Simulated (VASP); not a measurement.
# K (C2/c) in VASP: single point with RPBE

Aim: the single point of K with RPBE.

Program: VASP 6.6.1. These are calculated values, not measurements. Logs are shortened: lines on timing, memory, paths and dates and some standing lists are left out, and cuts for length are marked.

## Step 1: The cell of the first run

Symmetry: C2/c, No. 15, monoclinic system. The conventional cell has a = 4.833 Å, b = 8.512 Å, c = 7.856 Å, α = 90.00°, β = 90.37°, γ = 90.00°.

## Step 2: Single point, RPBE

Input file INCAR:

```
PREC     = Accurate       # precision mode
ENCUT    = 520            # plane-wave cutoff, eV
EDIFF    = 1E-6           # SCF threshold, eV
ISMEAR   = -1             # smearing method
SIGMA    = 0.1            # smearing width, eV
LREAL    = F              # projectors in reciprocal space
LASPH    = T              # aspherical terms in the spheres
NELM     = 100            # most SCF steps
ALGO     = Normal         # electronic algorithm
ISIF     = 2              # what is computed and relaxed
LWAVE    = F              # write WAVECAR
LCHARG   = F              # write CHGCAR
GGA      = RP             # functional
ISYM     = 0            
NBANDS   = 16             # bands
```

Input file KPOINTS:

```
Automatic mesh
0
Gamma
  8 8 6
```

Input file POSCAR:

```
K
1.0
   -2.7270771836      3.2920724995      2.3834666001
    3.2920724995     -2.7270771836      2.3834666001
    5.4725930437      5.4725930437     -1.3486766441
K
2
Direct
    0.0383215905      0.9616784095      1.0000000000
    0.7116784095      0.2883215905      0.5000000000
```

Potentials or basis: VASP PAW PBE potentials, release 64 (K_sv).

Started as:

```sh
> cat potpaw_PBE.64/K_sv/POTCAR > POTCAR
> mpirun -np 1 vasp_std > vasp.out
```

OUTCAR:

```text
PREC = Accurate
   ENCUT = 520
   EDIFF = 1E-6
   ISMEAR = -1
   LREAL = F
   LASPH = T
   NELM = 100
   ISIF = 2
   GGA = RP
   ISYM = 0

 ion  position               nearest neighbor table
   1  0.038  0.962  0.000-
   2  0.712  0.288  0.500-

IMPORTANT INFORMATION: All symmetrisations will be switched off!
NOSYMM: (Re-)initialisation of all symmetry stuff for point group C_1.

----------------------------------------------------------------------------------------

                                     Primitive cell

  volume of cell :     161.6110

  direct lattice vectors                    reciprocal lattice vectors
    -2.727077184  3.292072500  2.383466600    -0.057952705  0.108183718  0.203824906
     3.292072500 -2.727077184  2.383466600     0.108183718 -0.057952705  0.203824906
     5.472593044  5.472593044 -1.348676644     0.088771420  0.088771420 -0.021043062

  length of vectors
     4.894446275  4.894446275  7.856047221     0.237921889  0.237921889  0.127293128

  position of ions in fractional coordinates (direct lattice)
     0.038321590  0.961678410  1.000000000
     0.711678410  0.288321590  0.500000000

  ion indices of the primitive-cell ions
   primitive index   ion index
                 1           1
                 2           2

----------------------------------------------------------------------------------------

 KPOINTS: Automatic mesh

Automatic generation of k-mesh.
 Grid dimensions read from file:
 generate k-points for:    8    8    6

 Generating k-lattice:

  Cartesian coordinates                     Fractional coordinates (reciprocal lattice)
    -0.007244088  0.013522965  0.025478113     0.125000000  0.000000000  0.000000000
     0.013522965 -0.007244088  0.025478113     0.000000000  0.125000000  0.000000000
     0.014795237  0.014795237 -0.003507177     0.000000000  0.000000000  0.166666667

  Length of vectors
     0.029740236  0.029740236  0.021215521

  Shift w.r.t. Gamma in fractional coordinates (k-lattice)
     0.000000000  0.000000000  0.000000000

 Subroutine IBZKPT returns following result:
 ===========================================

 Found    196 irreducible k-points:

 Following reciprocal coordinates:
            Coordinates               Weight
  0.000000  0.000000  0.000000      1.000000
  0.125000  0.000000  0.000000      2.000000
 -0.000000 -0.125000  0.000000      2.000000
  0.250000  0.000000  0.000000      2.000000
 -0.000000 -0.250000  0.000000      2.000000
  0.375000  0.000000 -0.000000      2.000000
[... 16 lines left out ...]
  0.375000  0.250000  0.000000      2.000000
 -0.250000 -0.375000  0.000000      2.000000
 [... further k-points ...]
   k-points           NKPTS =    196   k-points in BZ     NKDIM =    196   number of bands    NBANDS=     16
   number of dos      NEDOS =    301   number of ions     NIONS =      2
   total plane-waves  NPLWV =  77760
   dimension x,y,z NGX =    36 NGY =   36 NGZ =   60
   dimension x,y,z NGXF=    72 NGYF=   72 NGZF=  120
   ions per type =               2
   NGX,Y,Z   is equivalent  to a cutoff of  12.23, 12.23, 12.70 a.u.
   NGXF,Y,Z  is equivalent  to a cutoff of  24.46, 24.46, 25.39 a.u.
 SYSTEM =  unknown system
   PREC   = accura    normal or accurate (medium, high low for compatibility)
   ISTART =      0    job   : 0-new  1-cont  2-samecut
   ICHARG =      2    charge: 1-file 2-atom 10-const
   ISPIN  =      1    spin polarized calculation?
   LNONCOLLINEAR =      F non collinear calculations
   LSORBIT =      F    spin-orbit coupling
   LASPH  =      T    aspherical Exc in radial PAW
   ENCUT  =  520.0 eV  38.22 Ry    6.18 a.u.   9.10  9.10 14.61*2*pi/ulx,y,z
   NELM   =    100;   NELMIN=  2; NELMDL= -5     # of ELM steps
   EDIFF  = 0.1E-05   stopping-criterion for ELM
   LREAL  =      F    real-space projection
   EDIFFG = 0.1E-04   stopping-criterion for IOM
   NSW    =      0    number of steps for IOM
   IBRION =     -1    ionic relax: 0-MD 1-quasi-New 2-CG
   NFREE  =      0    steps in history (QN), initial steepest desc. (CG)
   ISIF   =      2    stress and relaxation
   ISYM   =      0    0-nonsym 1-usesym 2-fastsym
   POTIM  = 0.5000    time-step for ionic-motion
   TEBEG  =    0.0;   TEEND  =   0.0 temperature during run
   PSTRESS=    0.0 pullay stress
   NELECT =      18.0000    total number of electrons
   NUPDOWN=      -1.0000    fix difference up-down
   EMIN   =  10.00;   EMAX   =-10.00  energy-range for DOS
   EFERMI =   0.00;   METHOD = LEGACY
   ISMEAR =    -1;   SIGMA  =   0.10  broadening in eV -4-tet -1-fermi 0-gaus
   EFERMI_NEDOS =   21; number of points for ismear=-14 and -15
   IALGO  =     38    algorithm
   IMIX   =      4    mixing-type and parameters
     AMIX     =   0.40;   BMIX     =  1.00
     AMIX_MAG =   1.60;   BMIX_MAG =  1.00
  volume/ion in A,a.u.               =      80.81       545.30
  Fermi-wavevector in a.u.,A,eV,Ry     =   0.787666  1.488473  8.441291  0.620417
  Thomas-Fermi vector in A             =   1.892452
   LORBIT       =      0    0 simple, 1 ext, 2 COOP (PROOUT), +10 PAW based schemes
   GGA     = RP    functional components
   LHFCALC =     F    Hartree Fock is set to
   AEXX    =    0.0000 exact exchange contribution
   IVDW    =     0    specifies the selected vdW correction
   LEPSILON=     F    determine dielectric tensor
   LRPA    =     F    only Hartree local field effects (RPA)
 non-spin polarized calculation
  energy-cutoff  :      520.00
  volume of cell :      161.61
 maximum number of plane-waves:      4380
   NGX = 19   NGY = 19   NGZ = 29

 number of electron      17.9999999 magnetization

 Free energy of the ion-electron system (eV)
  ---------------------------------------------------
  ext. energy  EPLUGINS =         0.00000000
  ---------------------------------------------------
  free energy    TOTEN  =        -1.90505262 eV

  energy without entropy =       -1.85025457  energy(sigma->0) =       -1.87765360

 E-fermi :  -0.2022     XC(G=0):  -5.3021

 val. band max:       -0.2418743447   @ k =   0.2500   0.2500   0.3333
 cond. band min:      -0.1796369436   @ k =   0.5000   0.3750   0.3333
 fundamental gap:      0.0622374011
 Fermi energy:        -0.2022019817

 k-point     1 :       0.0000    0.0000    0.0000
  band No.  band energies     occupation
      1     -32.4929      2.00000
      2     -32.4905      2.00000
      3     -15.9538      2.00000
      4     -15.9142      2.00000
      5     -15.9132      2.00000
      6     -15.9068      2.00000
[... 8 lines left out ...]
     15       4.1678      0.00000
     16       4.2337      0.00000

 k-point     2 :       0.1250    0.0000    0.0000
  band No.  band energies     occupation
      1     -32.4926      2.00000
      2     -32.4904      2.00000
      3     -15.9516      2.00000
      4     -15.9184      2.00000
      5     -15.9156      2.00000
      6     -15.9118      2.00000
[... 8 lines left out ...]
     15       4.2311      0.00000
     16       4.2556      0.00000

 k-point     3 :      -0.0000   -0.1250    0.0000
  band No.  band energies     occupation
      1     -32.4926      2.00000
      2     -32.4904      2.00000
      3     -15.9516      2.00000
      4     -15.9184      2.00000
      5     -15.9156      2.00000
      6     -15.9118      2.00000
[... 8 lines left out ...]
     15       4.2447      0.00000
     16       4.2764      0.00000

 k-point     4 :       0.2500    0.0000    0.0000
  band No.  band energies     occupation
      1     -32.4919      2.00000
      2     -32.4901      2.00000
      3     -15.9456      2.00000
      4     -15.9304      2.00000
      5     -15.9238      2.00000
      6     -15.9193      2.00000
[... 8 lines left out ...]
     15       3.9802      0.00000
     16       4.0394      0.00000

 k-point     5 :      -0.0000   -0.2500    0.0000
  band No.  band energies     occupation
      1     -32.4919      2.00000
      2     -32.4901      2.00000
      3     -15.9456      2.00000
      4     -15.9304      2.00000
      5     -15.9238      2.00000
      6     -15.9193      2.00000
[... 8 lines left out ...]
     15       3.9803      0.00000
     16       4.0394      0.00000

 k-point     6 :       0.3750    0.0000   -0.0000
  band No.  band energies     occupation
      1     -32.4911      2.00000
      2     -32.4899      2.00000
      3     -15.9425      2.00000
      4     -15.9381      2.00000
      5     -15.9354      2.00000
      6     -15.9229      2.00000
[... 8 lines left out ...]
     15       3.7842      0.00000
     16       4.1941      0.00000
[... 267 lines left out ...]
 k-point    21 :      -0.1250    0.1250    0.0000
  band No.  band energies     occupation
      1     -32.4926      2.00000
      2     -32.4904      2.00000
      3     -15.9516      2.00000
      4     -15.9188      2.00000
      5     -15.9147      2.00000
      6     -15.9115      2.00000
[... 8 lines left out ...]
     15       4.1684      0.00000
     16       4.2255      0.00000

 k-point    22 :       0.2500    0.2500   -0.0000
  band No.  band energies     occupation
      1     -32.4907      2.00000
      2     -32.4898      2.00000
      3     -15.9412      2.00000
      4     -15.9382      2.00000
      5     -15.9339      2.00000
      6     -15.9264      2.00000
[... 8 lines left out ...]
     15       2.7819      0.00000
     16       3.7726      0.00000

 k-point    23 :       0.3750    0.2500    0.0000
  band No.  band energies     occupation
      1     -32.4903      2.00000
      2     -32.4900      2.00000
      3     -15.9424      2.00000
      4     -15.9353      2.00000
      5     -15.9319      2.00000
      6     -15.9289      2.00000
[... 8 lines left out ...]
     15       2.6901      0.00000
     16       3.4392      0.00000

 k-point    24 :      -0.2500   -0.3750    0.0000
  band No.  band energies     occupation
      1     -32.4903      2.00000
      2     -32.4900      2.00000
      3     -15.9424      2.00000
      4     -15.9353      2.00000
      5     -15.9319      2.00000
      6     -15.9289      2.00000
[... 8 lines left out ...]
     15       2.6901      0.00000
     16       3.4392      0.00000

 [... further k-points ...]
[... 5 lines left out ...]
  --------------------------------------------------------------------------------------
  -------------------------------------------------------------------------------------
  Total       -0.0045260     -0.0045236      0.0067614      0.0145538      0.0042427      0.0042431
  in kB       -0.0448701     -0.0448462      0.0670307      0.1442830      0.0420608      0.0420653
  external PRESSURE =      -0.0075618 kB  Pullay stress =       0.0000000 kB

 VOLUME and BASIS-vectors are now :
 -----------------------------------------------------------------------------
  energy-cutoff  :      520.00
  volume of cell :      161.61
      direct lattice vectors                 reciprocal lattice vectors
    -2.727077184  3.292072500  2.383466600    -0.057952705  0.108183718  0.203824906
     3.292072500 -2.727077184  2.383466600     0.108183718 -0.057952705  0.203824906
     5.472593044  5.472593044 -1.348676644     0.088771420  0.088771420 -0.021043062

 POSITION                                       TOTAL-FORCE (eV/Angst)
 -----------------------------------------------------------------------------------
      3.06141     -2.49641      2.38347         0.000019     -0.000016     -0.000004
      1.74467      4.29292      1.70913        -0.000019      0.000016      0.000004
 -----------------------------------------------------------------------------------
    total drift:                               -0.000010     -0.000001      0.000006

  FREE ENERGIE OF THE ION-ELECTRON SYSTEM (eV)
  ---------------------------------------------------
  free  energy   TOTEN  =        -1.9050526162 eV

  energy  without entropy=       -1.8502545745  energy(sigma->0) =       -1.87765360
```

It took 4.9 min on 1 thread of Intel Xeon 6975P-C, shared host; peak memory 0.54 GiB.

What came out:

* Free energy: -1.9051 eV
* Pressure: 0.0 GPa
* Band gap on the k mesh: zero (band 9 reaches 0.79 eV, above the bottom of band 10 at -1.54 eV)

Levels at points of the mesh, in eV from the Fermi level:
```tsv
k point	band 5	band 6	band 7	band 8	band 9	band 10	band 11	band 12	band 13	band 14
(0.00, 0.00, 0.00)	-15.71	-15.70	-15.70	-15.70	-2.01	0.39	0.53	3.93	4.08	4.17
(0.50, 0.00, 0.00)	-15.73	-15.72	-15.72	-15.71	0.13	0.23	1.66	1.96	2.25	2.67
(0.00, 0.50, 0.00)	-15.73	-15.72	-15.72	-15.71	0.13	0.23	1.66	1.96	2.25	2.67
(0.50, 0.50, 0.00)	-15.73	-15.72	-15.72	-15.71	0.09	0.18	1.66	1.98	2.17	2.62
(0.00, 0.00, 0.50)	-15.71	-15.71	-15.71	-15.71	-1.34	-1.34	2.75	2.75	4.00	4.00
(0.50, 0.00, 0.50)	-15.72	-15.72	-15.72	-15.72	0.64	0.66	0.79	0.82	3.07	3.09
(0.00, 0.50, 0.50)	-15.72	-15.72	-15.72	-15.72	0.64	0.66	0.79	0.82	3.07	3.09
(0.50, 0.50, 0.50)	-15.72	-15.72	-15.72	-15.72	0.60	0.60	0.75	0.75	3.09	3.09
```

Caveat: the PAW data sets were made with another functional, which shifts forces and pressure a little.
